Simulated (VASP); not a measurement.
# Ta (Im-3m) in VASP: further runs

Ta is run at these levels: r2SCAN, PBEsol; tasks: single point.

All numbers are computed with VASP 6.6.1; they aren't measurements. Logs are shortened: lines on timing, memory, paths and dates and some standing lists are left out, and cuts for length are marked.

## (1) The cell of the first run

The structure is cubic, space group Im-3m (No. 229). Conventional cell: a = 3.307 Å, b = 3.307 Å, c = 3.307 Å, α = 90.00°, β = 90.00°, γ = 90.00°. Within 3.8 Å of Ta (site symmetry m-3m) lie 14 Ta at 2.86 to 3.31 Å.

## (2) Single point, r2SCAN

Input file POSCAR:

```
Ta
1.0
   -1.6536342423      1.6536342423      1.6536342423
    1.6536342423     -1.6536342423      1.6536342423
    1.6536342423      1.6536342423     -1.6536342423
Ta
1
Direct
    0.0000000000      0.0000000000      0.0000000000
```

Input file INCAR.step1:

```
  PREC = Accurate
  ENCUT = 550
  ISMEAR = -1
  SIGMA = 0.05
  LREAL = False
  LASPH = True
  NELM = 120
  NBANDS = 12
  GGA = PE
  ALGO = Normal
  EDIFF = 1E-5
  LWAVE = True
  LCHARG = False
  GGA_COMPAT = False
```

Input file INCAR.step2:

```
  PREC = Accurate
  ENCUT = 550
  EDIFF = 1E-6
  ISMEAR = -1
  SIGMA = 0.05
  LREAL = False
  LASPH = True
  NELM = 120
  ALGO = Normal
  ISIF = 2
  LWAVE = False
  LCHARG = False
  METAGGA = R2SCAN
  LMIXTAU = True
  NBANDS = 12
  ISTART = 1
  GGA_COMPAT = False
```

Input file KPOINTS:

```
Automatic mesh
0
Gamma
  16 16 16
```

Potentials or basis: VASP PAW PBE potentials, release 64 (Ta_pv).

On the command line:

```console
$ cat potpaw_PBE.64/Ta_pv/POTCAR > POTCAR
$ cp INCAR.step1 INCAR
$ mpirun -np 1 vasp_std > vasp.out
$ cp INCAR.step2 INCAR
$ mpirun -np 1 vasp_std > vasp.out
```

OUTCAR:

```text
PREC = Accurate
   ENCUT = 550
   EDIFF = 1E-6
   ISMEAR = -1
   LREAL = False
   LASPH = True
   NELM = 120
   ISIF = 2
   METAGGA = R2SCAN
   ISTART = 1

 ion  position               nearest neighbor table
   1  0.000  0.000  0.000-

  LATTYP: Found a body centered cubic cell.
 ALAT       =     3.3072684846

  Lattice vectors:

 A1 = (  -1.6536342423,   1.6536342423,   1.6536342423)
 A2 = (   1.6536342423,  -1.6536342423,   1.6536342423)
 A3 = (   1.6536342423,   1.6536342423,  -1.6536342423)

Analysis of symmetry for initial positions (statically):
=====================================================================
 Subroutine PRICEL returns:
 Original cell was already a primitive cell.

 Routine SETGRP: Setting up the symmetry group for a
 body centered cubic supercell.

 Subroutine GETGRP returns: Found 48 space group operations
 (whereof 48 operations were pure point group operations)
 out of a pool of 48 trial point group operations.

The static configuration has the point symmetry O_h .

Analysis of symmetry for dynamics (positions and initial velocities):
=====================================================================
 Subroutine PRICEL returns:
 Original cell was already a primitive cell.

 Routine SETGRP: Setting up the symmetry group for a
 body centered cubic supercell.

 Subroutine GETGRP returns: Found 48 space group operations
 (whereof 48 operations were pure point group operations)
 out of a pool of 48 trial point group operations.

The dynamic configuration has the point symmetry O_h .

 Subroutine INISYM returns: Found 48 space group operations
 (whereof 48 operations are pure point group operations),
 and found     1 'primitive' translations

----------------------------------------------------------------------------------------

                                     Primitive cell

  volume of cell :      18.0875

  direct lattice vectors                    reciprocal lattice vectors
    -1.653634242  1.653634242  1.653634242     0.000000000  0.302364324  0.302364324
     1.653634242 -1.653634242  1.653634242     0.302364324  0.000000000  0.302364324
     1.653634242  1.653634242 -1.653634242     0.302364324  0.302364324  0.000000000

  length of vectors
     2.864178525  2.864178525  2.864178525     0.427607728  0.427607728  0.427607728

  position of ions in fractional coordinates (direct lattice)
     0.000000000  0.000000000  0.000000000

  ion indices of the primitive-cell ions
   primitive index   ion index
                 1           1

----------------------------------------------------------------------------------------

 KPOINTS: Automatic mesh

Automatic generation of k-mesh.
 Grid dimensions read from file:
 generate k-points for:   16   16   16

 Generating k-lattice:

  Cartesian coordinates                     Fractional coordinates (reciprocal lattice)
     0.000000000  0.018897770  0.018897770     0.062500000  0.000000000  0.000000000
     0.018897770  0.000000000  0.018897770     0.000000000  0.062500000  0.000000000
     0.018897770  0.018897770  0.000000000     0.000000000  0.000000000  0.062500000

  Length of vectors
     0.026725483  0.026725483  0.026725483

  Shift w.r.t. Gamma in fractional coordinates (k-lattice)
     0.000000000  0.000000000  0.000000000

 Subroutine IBZKPT returns following result:
 ===========================================

 Found    145 irreducible k-points:

 Following reciprocal coordinates:
            Coordinates               Weight
  0.000000  0.000000  0.000000      1.000000
  0.062500  0.000000  0.000000     12.000000
  0.125000  0.000000  0.000000     12.000000
  0.187500  0.000000  0.000000     12.000000
  0.250000  0.000000  0.000000     12.000000
  0.312500  0.000000  0.000000     12.000000
[... 16 lines left out ...]
  0.187500  0.187500  0.000000     24.000000
  0.250000  0.187500  0.000000     48.000000
 [... further k-points ...]
   k-points           NKPTS =    145   k-points in BZ     NKDIM =    145   number of bands    NBANDS=     12
   number of dos      NEDOS =    301   number of ions     NIONS =      1
   total plane-waves  NPLWV =  13824
   dimension x,y,z NGX =    24 NGY =   24 NGZ =   24
   dimension x,y,z NGXF=    48 NGYF=   48 NGZF=   48
   ions per type =               1
   NGX,Y,Z   is equivalent  to a cutoff of  13.93, 13.93, 13.93 a.u.
   NGXF,Y,Z  is equivalent  to a cutoff of  27.86, 27.86, 27.86 a.u.
 SYSTEM =  unknown system
   PREC   = accura    normal or accurate (medium, high low for compatibility)
   ISTART =      1    job   : 0-new  1-cont  2-samecut
   ICHARG =      0    charge: 1-file 2-atom 10-const
   ISPIN  =      1    spin polarized calculation?
   LNONCOLLINEAR =      F non collinear calculations
   LSORBIT =      F    spin-orbit coupling
   LASPH  =      T    aspherical Exc in radial PAW
   ENCUT  =  550.0 eV  40.42 Ry    6.36 a.u.   5.48  5.48  5.48*2*pi/ulx,y,z
   NELM   =    120;   NELMIN=  2; NELMDL=  0     # of ELM steps
   EDIFF  = 0.1E-05   stopping-criterion for ELM
   LREAL  =      F    real-space projection
   EDIFFG = 0.1E-04   stopping-criterion for IOM
   NSW    =      0    number of steps for IOM
   IBRION =     -1    ionic relax: 0-MD 1-quasi-New 2-CG
   NFREE  =      0    steps in history (QN), initial steepest desc. (CG)
   ISIF   =      2    stress and relaxation
   ISYM   =      2    0-nonsym 1-usesym 2-fastsym
   POTIM  = 0.5000    time-step for ionic-motion
   TEBEG  =    0.0;   TEEND  =   0.0 temperature during run
   PSTRESS=    0.0 pullay stress
   NELECT =      11.0000    total number of electrons
   NUPDOWN=      -1.0000    fix difference up-down
   EMIN   =  10.00;   EMAX   =-10.00  energy-range for DOS
   EFERMI =   0.00;   METHOD = LEGACY
   ISMEAR =    -1;   SIGMA  =   0.05  broadening in eV -4-tet -1-fermi 0-gaus
   EFERMI_NEDOS =   21; number of points for ismear=-14 and -15
   IALGO  =     38    algorithm
   IMIX   =      4    mixing-type and parameters
     AMIX     =   0.40;   BMIX     =  1.00
     AMIX_MAG =   1.60;   BMIX_MAG =  1.00
  volume/ion in A,a.u.               =      18.09       122.06
  Fermi-wavevector in a.u.,A,eV,Ry     =   1.387010  2.621069 26.174845  1.923797
  Thomas-Fermi vector in A             =   2.511272
   LORBIT       =      0    0 simple, 1 ext, 2 COOP (PROOUT), +10 PAW based schemes
   METAGGA = R2SCAN    functional components
   LHFCALC =     F    Hartree Fock is set to
   AEXX    =    0.0000 exact exchange contribution
   IVDW    =     0    specifies the selected vdW correction
   LEPSILON=     F    determine dielectric tensor
   LRPA    =     F    only Hartree local field effects (RPA)
 non-spin polarized calculation
  energy-cutoff  :      550.00
  volume of cell :       18.09
 maximum number of plane-waves:       543
 NGX is ok and might be reduce to    24

 number of electron      11.0000002 magnetization

 Free energy of the ion-electron system (eV)
  ---------------------------------------------------
  ext. energy  EPLUGINS =         0.00000000
  ---------------------------------------------------
  free energy    TOTEN  =       -48.58304927 eV

  energy without entropy =      -48.57113356  energy(sigma->0) =      -48.57709142

 E-fermi :   5.2714     XC(G=0): -13.7482

 val. band max:        5.2592322173   @ k =   0.3750   0.1875   0.0625
 cond. band min:       5.2721634279   @ k =   0.1875   0.0625   0.0000
 fundamental gap:      0.0129312106
 Fermi energy:         5.2714319678

 k-point     1 :       0.0000    0.0000    0.0000
  band No.  band energies     occupation
      1     -28.9570      2.00000
      2     -28.9570      2.00000
      3     -28.9570      2.00000
      4      -3.0222      2.00000
      5       6.1303      0.00000
      6       6.1303      0.00000
      7       6.1303      0.00000
      8       9.6010      0.00000
      9       9.6010      0.00000
     10      17.3630      0.00000
     11      21.0485      0.00000
     12      21.0485      0.00000

 k-point     2 :       0.0625    0.0000    0.0000
  band No.  band energies     occupation
      1     -29.0075      2.00000
      2     -28.9724      2.00000
      3     -28.9573      2.00000
      4      -2.8407      2.00000
      5       6.0102      0.00000
      6       6.0930      0.00000
      7       6.3064      0.00000
      8       9.4064      0.00000
      9       9.6000      0.00000
     10      17.3630      0.00000
     11      21.2105      0.00000
     12      21.3680      0.00000

 k-point     3 :       0.1250    0.0000    0.0000
  band No.  band energies     occupation
      1     -29.1494      2.00000
      2     -29.0159      2.00000
      3     -28.9581      2.00000
      4      -2.3194      2.00000
      5       5.6867      0.00049
      6       5.9314      0.00000
      7       6.8279      0.00000
      8       9.0370      0.00000
      9       9.6100      0.00000
     10      17.3628      0.00000
     11      21.5869      0.00000
     12      22.2862      0.00000

 k-point     4 :       0.1875    0.0000    0.0000
  band No.  band energies     occupation
      1     -29.3562      2.00000
      2     -29.0803      2.00000
      3     -28.9594      2.00000
      4      -1.5332      2.00000
      5       5.2451      1.25772
      6       5.5896      0.00344
      7       7.6730      0.00000
      8       8.8560      0.00000
      9       9.6613      0.00000
     10      17.3627      0.00000
     11      21.7612      0.00000
     12      23.4570      0.00000

 k-point     5 :       0.2500    0.0000    0.0000
  band No.  band energies     occupation
      1     -29.5924      2.00000
      2     -29.1554      2.00000
      3     -28.9609      2.00000
      4      -0.6269      2.00000
      5       4.7757      1.99990
      6       5.2191      1.48037
      7       8.8017      0.00000
      8       8.9657      0.00000
      9       9.7818      0.00000
     10      17.3623      0.00000
     11      21.1741      0.00000
     12      22.7458      0.00000
[... 228 lines left out ...]
      1     -30.0814      2.00000
      2     -29.3895      2.00000
      3     -29.0288      2.00000
      4       1.2505      2.00000
      5       3.8712      2.00000
      6       5.6606      0.00083
      7       9.2848      0.00000
      8      10.6442      0.00000
      9      13.4836      0.00000
     10      17.2605      0.00000
     11      17.4532      0.00000
     12      19.1401      0.00000

 k-point    22 :       0.4375    0.1250    0.0000
  band No.  band energies     occupation
      1     -30.1155      2.00000
      2     -29.4084      2.00000
      3     -29.0296      2.00000
      4       1.2637      2.00000
      5       3.8154      2.00000
      6       5.9782      0.00000
      7       9.2684      0.00000
      8      10.7844      0.00000
      9      14.0058      0.00000
     10      16.7968      0.00000
     11      17.3809      0.00000
     12      18.8198      0.00000

 k-point    23 :       0.1875    0.1875    0.0000
  band No.  band energies     occupation
      1     -29.7951      2.00000
      2     -29.2501      2.00000
      3     -29.0456      2.00000
      4       0.6858      2.00000
      5       4.2847      2.00000
      6       4.6591      1.99999
      7       8.6204      0.00000
      8      10.3790      0.00000
      9      10.8172      0.00000
     10      17.3612      0.00000
     11      20.1612      0.00000
     12      22.5625      0.00000

 k-point    24 :       0.2500    0.1875    0.0000
  band No.  band energies     occupation
      1     -29.9154      2.00000
      2     -29.3519      2.00000
      3     -29.0617      2.00000
      4       1.4098      2.00000
      5       3.9971      2.00000
      6       4.6495      1.99999
      7       8.8788      0.00000
      8      10.4667      0.00000
      9      12.2787      0.00000
     10      17.3582      0.00000
     11      18.7553      0.00000
     12      21.4977      0.00000

 [... further k-points ...]

------------------------ aborting loop because EDIFF is reached ----------------------------------------

  FORCE on cell =-STRESS in cart. coord.  units (eV):
  Direction    XX          YY          ZZ          XY          YZ          ZX
  --------------------------------------------------------------------------------------
  -------------------------------------------------------------------------------------
  Total        0.0649209      0.0649209      0.0649209      0.0000000      0.0000000      0.0000000
  in kB        5.7506462      5.7506462      5.7506462      0.0000000      0.0000000      0.0000000
  external PRESSURE =       5.7506462 kB  Pullay stress =       0.0000000 kB

 VOLUME and BASIS-vectors are now :
 -----------------------------------------------------------------------------
  energy-cutoff  :      550.00
  volume of cell :       18.09
      direct lattice vectors                 reciprocal lattice vectors
    -1.653634242  1.653634242  1.653634242     0.000000000  0.302364324  0.302364324
     1.653634242 -1.653634242  1.653634242     0.302364324  0.000000000  0.302364324
     1.653634242  1.653634242 -1.653634242     0.302364324  0.302364324  0.000000000

 POSITION                                       TOTAL-FORCE (eV/Angst)
 -----------------------------------------------------------------------------------
      0.00000      0.00000      0.00000         0.000000     -0.000000      0.000000
 -----------------------------------------------------------------------------------
    total drift:                                0.000000      0.000000      0.000000

  FREE ENERGIE OF THE ION-ELECTRON SYSTEM (eV)
  ---------------------------------------------------
  free  energy   TOTEN  =       -48.5830492727 eV

  energy  without entropy=      -48.5711335643  energy(sigma->0) =      -48.57709142
```

It took 2.8 min on 1 thread of Intel Xeon (Emerald Rapids), shared host; peak memory 0.17 GiB.

Results:

| Quantity | Value |
| --- | --- |
| Free energy | -48.5830 eV |
| Pressure | 0.6 GPa |
| Band gap on the k mesh | zero (an odd number of electrons rules out a gap without spin polarisation) |

Caveat: the PAW data sets were made with another functional, which shifts forces and pressure a little; spin-orbit coupling is left out, which moves the levels of the heavy elements.

## (3) Single point, PBEsol

This run uses another cell than the first one, of 17.68 Å³/atom.

Input file INCAR:

```
SYSTEM = Ta
  ALGO = Normal
  EDIFF = 1E-6
  ENCUT = 500
  GGA = PS
  GGA_COMPAT = .False.
  ISIF = 2
  ISMEAR = -1
  LASPH = .True.
  LCHARG = .False.
  LREAL = .False.
  LWAVE = .False.
  NBANDS = 12
  NELM = 120
  PREC = Accurate
  SIGMA = 0.05
```

Input file KPOINTS:

```
k-points
0
Gamma
  16 16 16
  0 0 0
```

Input file POSCAR:

```
Ta
1.0
   -1.6411429294      1.6411429294      1.6411429294
    1.6411429294     -1.6411429294      1.6411429294
    1.6411429294      1.6411429294     -1.6411429294
Ta
1
Direct
    0.0000000000      0.0000000000      0.0000000000
```

Potentials or basis: VASP PAW PBE potentials, release 64 (Ta_pv).

On the command line:

```console
$ cat potpaw_PBE.64/Ta_pv/POTCAR > POTCAR
$ mpirun -np 1 vasp_std > vasp.out
```

Wall time 33 s (1 thread of Intel Xeon 8481C, shared host); peak memory 0.16 GiB.

It converged, with:

```
Free energy            : -12.5530 eV
Pressure               : 0.2 GPa
Band gap on the k mesh : zero (an odd number of electrons rules out a gap without spin polarisation)
```

Levels at points of the mesh, in eV from the Fermi level:
| k point | band 3 | band 4 | band 5 | band 6 | band 7 | band 8 |
| --- | --- | --- | --- | --- | --- | --- |
| (0.00, 0.00, 0.00) | -32.94 | -7.98 | 0.74 | 0.74 | 0.74 | 4.07 |
| (0.50, 0.00, 0.00) | -32.94 | -4.46 | -1.59 | 1.72 | 3.96 | 5.02 |
| (0.50, 0.50, 0.50) | -33.81 | -3.91 | -3.91 | 7.01 | 7.01 | 7.01 |

Caveat: the PAW data sets were made with another functional, which shifts forces and pressure a little; spin-orbit coupling is left out, which moves the levels of the heavy elements.
